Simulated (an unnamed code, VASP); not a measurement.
**Two plane-wave programs on InAs**

Contents of INCAR:

```
PREC = Accurate
ENCUT = 600
EDIFF = 1E-7
ISMEAR = -1
SIGMA = 0.15
LREAL = F
LASPH = T
NELM = 100
ALGO = Normal
ISIF = 3
LWAVE = F
LCHARG = F
GGA = CA
IBRION = 2
NSW = 80
EDIFFG = -0.001
```

File KPOINTS:

```
regular mesh
0
Gamma
  12 12 12
```

File POSCAR:

```
InAs
1.0
    0.0000000000      3.0129697702      3.0129697702
    3.0129697702      0.0000000000      3.0129697702
    3.0129697702      3.0129697702      0.0000000000
In As
1 1
Direct
    0.2500000000      0.2500000000      0.2500000000
    0.0000000000      0.0000000000      0.0000000000
```

Input for the unnamed code:

```yaml
crystal:
  lattice:
    - [0.0, 3.0129697702, 3.0129697702]
    - [3.0129697702, 0.0, 3.0129697702]
    - [3.0129697702, 3.0129697702, 0.0]
  atoms:
    - { symbol: In, position: [0.25, 0.25, 0.25] }
    - { symbol: As, position: [0.0, 0.0, 0.0] }
basis:
  ecutwfc: 600.0
kpoints:
  mp_grid: { grid: [12, 12, 12] }
hamiltonian:
  xc: lda
  pseudopotentials: { kind: paw, paw: { folder: soft_1 } }
scf:
  occupations: { method: fermi_dirac, width: 0.15 }
output:
  forces: true
  stress: true
  eigenvalues: true
relax:
  adjacent_minimum: "off"
  f_tol: 0.001
  max_steps: 60
  cell: { stress_tol: 0.01 }
```

Alike in both runs: task relaxation of cell and atoms; functional LDA; k mesh 12 × 12 × 12; occupations fermi-dirac, width 0.15 eV; no spin polarisation.

|  | VASP | unnamed code |
| --- | --- | --- |
| version | VASP 6.6.1 | unnamed code |
| potentials or method | VASP PAW LDA potentials, release 64 (In_d, As), cutoff 600 eV | scalar-relativistic, plane waves, PAW |
| valence electrons in the cell | 18 | 28 |

|  | VASP | unnamed code | unnamed code less VASP |
| --- | --- | --- | --- |
| gap on the k mesh at the Fermi level, each at its own relaxed structure (eV) | none | none | - |
| relaxed volume (Å³/atom) | 27.44 | 27.36 | -0.085 |
| relaxed cell length with the largest relative difference (Å) | 4.266 | 4.261 | -0.0044 |

LDA's correlation is that of Perdew and Zunger in VASP and of Perdew and Wang (1992) in the unnamed code. A gap of «none» marks a metal or a gap that the smearing closes. VASP's potentials hold 18 valence electrons a cell and the unnamed code's 28, so a difference there can come from the potentials and not from the codes.

Time and hardware:

- unnamed code: 8.8 s of wall time on 4 threads of an Intel Xeon Platinum 8488C (Sapphire Rapids), started by `dft run input.yaml --threads 4 --pin off --max-ram 10240MiB --backend cpu --events-out ev --progress --plain --runs-dir out`.

Each run was timed once on a host shared with other jobs, which can slow it. The unnamed code's time covers its whole relaxation, of 3 steps. The unnamed code was a development build.
